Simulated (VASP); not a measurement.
# Cu in VASP: single point with LDA

Aim: the single point of Cu with LDA.

All numbers are computed with VASP 6.6.1; they aren't measurements. Logs are shortened: lines on timing, memory, paths and dates and some standing lists are left out, and cuts for length are marked.

### 1 The cell of the first run

The cell holds a molecule in a box, 1 atom: a = 15.000 Å, b = 15.500 Å, c = 16.000 Å, α = 90.00°, β = 90.00°, γ = 90.00°.

### 2 Single point, LDA, collinear spin

INCAR

```
SYSTEM = Cu
  PREC = Accurate
  ENCUT = 520
  EDIFF = 1E-6
  ISMEAR = 0
  SIGMA = 0.005
  LREAL = .FALSE.
  LASPH = .TRUE.
  NELM = 200
  ALGO = Normal
  ISIF = 2
  LWAVE = .FALSE.
  LCHARG = .TRUE.
  ISPIN = 2
  MAGMOM = 1
  LORBIT = 11
  LMAXMIX = 4
  LELF = .TRUE.
  LVHAR = .TRUE.
  ISYM = 0
  NBANDS = 16
  GGA_COMPAT = .FALSE.
  NELMDL = -8
```

KPOINTS

```
Automatic mesh
0
G
  1 1 1
  0 0 0
```

POSCAR

```
Cu
1.0
   15.0000000000      0.0000000000      0.0000000000
    0.0000000000     15.5000000000      0.0000000000
    0.0000000000      0.0000000000     16.0000000000
Cu
1
Direct
    0.5000000000      0.5000000000      0.5000000000
```

Potentials or basis: VASP PAW LDA potentials, release 64 (Cu).

Launch:

```bash
cat potpaw_LDA.64/Cu/POTCAR > POTCAR
mpirun -np 1 vasp_gam > vasp.out
```

OUTCAR:

```text
SYSTEM = Cu
   PREC = Accurate
   ENCUT = 520
   EDIFF = 1E-6
   ISMEAR = 0
   LREAL = .FALSE.
   LASPH = .TRUE.
   NELM = 200
   ISIF = 2
   ISPIN = 2
   LORBIT = 11
   ISYM = 0
   NELMDL = -8

 ion  position               nearest neighbor table
   1  0.500  0.500  0.500-

IMPORTANT INFORMATION: All symmetrisations will be switched off!
NOSYMM: (Re-)initialisation of all symmetry stuff for point group C_1.

----------------------------------------------------------------------------------------

                                     Primitive cell

  volume of cell :    3720.0000

  direct lattice vectors                    reciprocal lattice vectors
    15.000000000  0.000000000  0.000000000     0.066666667  0.000000000  0.000000000
     0.000000000 15.500000000  0.000000000     0.000000000  0.064516129  0.000000000
     0.000000000  0.000000000 16.000000000     0.000000000  0.000000000  0.062500000

  length of vectors
    15.000000000 15.500000000 16.000000000     0.066666667  0.064516129  0.062500000

  position of ions in fractional coordinates (direct lattice)
     0.500000000  0.500000000  0.500000000

  ion indices of the primitive-cell ions
   primitive index   ion index
                 1           1

----------------------------------------------------------------------------------------

 KPOINTS: Automatic mesh

Automatic generation of k-mesh.
 Grid dimensions read from file:
 generate k-points for:    1    1    1

 Generating k-lattice:

  Cartesian coordinates                     Fractional coordinates (reciprocal lattice)
     0.066666667  0.000000000  0.000000000     1.000000000  0.000000000  0.000000000
     0.000000000  0.064516129  0.000000000     0.000000000  1.000000000  0.000000000
     0.000000000  0.000000000  0.062500000     0.000000000  0.000000000  1.000000000

  Length of vectors
     0.066666667  0.064516129  0.062500000

  Shift w.r.t. Gamma in fractional coordinates (k-lattice)
     0.000000000  0.000000000  0.000000000

 Subroutine IBZKPT returns following result:
 ===========================================

 Found      1 irreducible k-points:

 Following reciprocal coordinates:
            Coordinates               Weight
  0.000000  0.000000  0.000000      1.000000
   k-points           NKPTS =      1   k-points in BZ     NKDIM =      1   number of bands    NBANDS=     16
   number of dos      NEDOS =    301   number of ions     NIONS =      1
   total plane-waves  NPLWV = ******
   dimension x,y,z NGX =   112 NGY =  120 NGZ =  120
   dimension x,y,z NGXF=   224 NGYF=  240 NGZF=  240
   ions per type =               1
   NGX,Y,Z   is equivalent  to a cutoff of  12.41, 12.87, 12.47 a.u.
   NGXF,Y,Z  is equivalent  to a cutoff of  24.83, 25.74, 24.94 a.u.
 SYSTEM =  Cu
   PREC   = accura    normal or accurate (medium, high low for compatibility)
   ISTART =      0    job   : 0-new  1-cont  2-samecut
   ICHARG =      2    charge: 1-file 2-atom 10-const
   ISPIN  =      2    spin polarized calculation?
   LNONCOLLINEAR =      F non collinear calculations
   LSORBIT =      F    spin-orbit coupling
   LASPH  =      T    aspherical Exc in radial PAW
   ENCUT  =  520.0 eV  38.22 Ry    6.18 a.u.  27.89 28.82 29.75*2*pi/ulx,y,z
   NELM   =    200;   NELMIN=  2; NELMDL= -8     # of ELM steps
   EDIFF  = 0.1E-05   stopping-criterion for ELM
   LREAL  =      F    real-space projection
   EDIFFG = 0.1E-04   stopping-criterion for IOM
   NSW    =      0    number of steps for IOM
   IBRION =     -1    ionic relax: 0-MD 1-quasi-New 2-CG
   NFREE  =      0    steps in history (QN), initial steepest desc. (CG)
   ISIF   =      2    stress and relaxation
   ISYM   =      0    0-nonsym 1-usesym 2-fastsym
   POTIM  = 0.5000    time-step for ionic-motion
   TEBEG  =    0.0;   TEEND  =   0.0 temperature during run
   PSTRESS=    0.0 pullay stress
   NELECT =      11.0000    total number of electrons
   NUPDOWN=      -1.0000    fix difference up-down
   EMIN   =  10.00;   EMAX   =-10.00  energy-range for DOS
   EFERMI =   0.00;   METHOD = LEGACY
   ISMEAR =     0;   SIGMA  =   0.01  broadening in eV -4-tet -1-fermi 0-gaus
   EFERMI_NEDOS =   21; number of points for ismear=-14 and -15
   IALGO  =     38    algorithm
   IMIX   =      4    mixing-type and parameters
     AMIX     =   0.40;   BMIX     =  1.00
     AMIX_MAG =   1.60;   BMIX_MAG =  1.00
  volume/ion in A,a.u.               =    3720.00     25103.80
  Fermi-wavevector in a.u.,A,eV,Ry     =   0.234977  0.444042  0.751233  0.055214
  Thomas-Fermi vector in A             =   1.033633
   LORBIT       =     11    0 simple, 1 ext, 2 COOP (PROOUT), +10 PAW based schemes
   GGA     = CA    functional components
   LHFCALC =     F    Hartree Fock is set to
   AEXX    =    0.0000 exact exchange contribution
   IVDW    =     0    specifies the selected vdW correction
   LEPSILON=     F    determine dielectric tensor
   LRPA    =     F    only Hartree local field effects (RPA)
 spin polarized calculation
 Gauss-broadening in eV      SIGMA  =   0.01
  energy-cutoff  :      520.00
  volume of cell :     3720.00
 maximum number of plane-waves:     50071
 NGX is ok and might be reduce to   112

 number of electron      11.0000011 magnetization       1.0000000

 Free energy of the ion-electron system (eV)
  ---------------------------------------------------
  ext. energy  EPLUGINS =         0.00000000
  ---------------------------------------------------
  free energy    TOTEN  =        -0.18705111 eV

  energy without entropy =       -0.18705111  energy(sigma->0) =       -0.18705111

 E-fermi :  -5.0716     XC(G=0):  -0.2551

 val. band max:       -5.1087208253   @ k =   0.0000   0.0000   0.0000
 cond. band min:      -4.3550561125   @ k =   0.0000   0.0000   0.0000
 fundamental gap:      0.7536647128
 Fermi energy:        -5.0715934089

 spin component 1

 k-point     1 :       0.0000    0.0000    0.0000
  band No.  band energies     occupation
      1      -5.3044      1.00000
      2      -5.3044      1.00000
      3      -5.3044      1.00000
      4      -5.3044      1.00000
      5      -5.3044      1.00000
      6      -5.1087      1.00000
[... 8 lines left out ...]
     15       0.6655      0.00000
     16       0.7072      0.00000
 Fermi energy:        -5.0715934089

 spin component 2

 k-point     1 :       0.0000    0.0000    0.0000
  band No.  band energies     occupation
      1      -5.1562      1.00000
      2      -5.1561      1.00000
      3      -5.1561      1.00000
      4      -5.1561      1.00000
      5      -5.1561      1.00000
      6      -4.3551      0.00000
[... 8 lines left out ...]
     15       0.7091      0.00000
     16       0.7489      0.00000

------------------------ aborting loop because EDIFF is reached ----------------------------------------

  FORCE on cell =-STRESS in cart. coord.  units (eV):
  Direction    XX          YY          ZZ          XY          YZ          ZX
  --------------------------------------------------------------------------------------
  -------------------------------------------------------------------------------------
  Total       -0.0087007     -0.0047133     -0.0080883     -0.0000000     -0.0000000      0.0000000
  in kB       -0.0037473     -0.0020300     -0.0034836     -0.0000000     -0.0000000      0.0000000
  external PRESSURE =      -0.0030870 kB  Pullay stress =       0.0000000 kB

 VOLUME and BASIS-vectors are now :
 -----------------------------------------------------------------------------
  energy-cutoff  :      520.00
  volume of cell :     3720.00
      direct lattice vectors                 reciprocal lattice vectors
    15.000000000  0.000000000  0.000000000     0.066666667  0.000000000  0.000000000
     0.000000000 15.500000000  0.000000000     0.000000000  0.064516129  0.000000000
     0.000000000  0.000000000 16.000000000     0.000000000  0.000000000  0.062500000

 POSITION                                       TOTAL-FORCE (eV/Angst)
 -----------------------------------------------------------------------------------
      7.50000      7.75000      8.00000        -0.000000     -0.000000      0.000000
 -----------------------------------------------------------------------------------
    total drift:                               -0.000000     -0.000000      0.000000

  FREE ENERGIE OF THE ION-ELECTRON SYSTEM (eV)
  ---------------------------------------------------
  free  energy   TOTEN  =        -0.1870511112 eV

  energy  without entropy=       -0.1870511112  energy(sigma->0) =       -0.18705111

 total charge

# of ion       s       p       d       tot
------------------------------------------
    1        0.355   0.000   9.434   9.790

 magnetization (x)

# of ion       s       p       d       tot
------------------------------------------
    1        0.355  -0.000  -0.030   0.326
```

Wall time 10 min (1 thread of Intel Xeon (Emerald Rapids), shared host); peak memory 2 GiB.

Results:

```
Free energy                                           : -0.1871 eV
Gap between the frontier levels                       : 0.75 eV
Net moment                                            : 1.00 μB per cell
Site moments                                          : Cu +0.33 μB
Valence electrons inside the program's atomic spheres : Cu 9.79
```
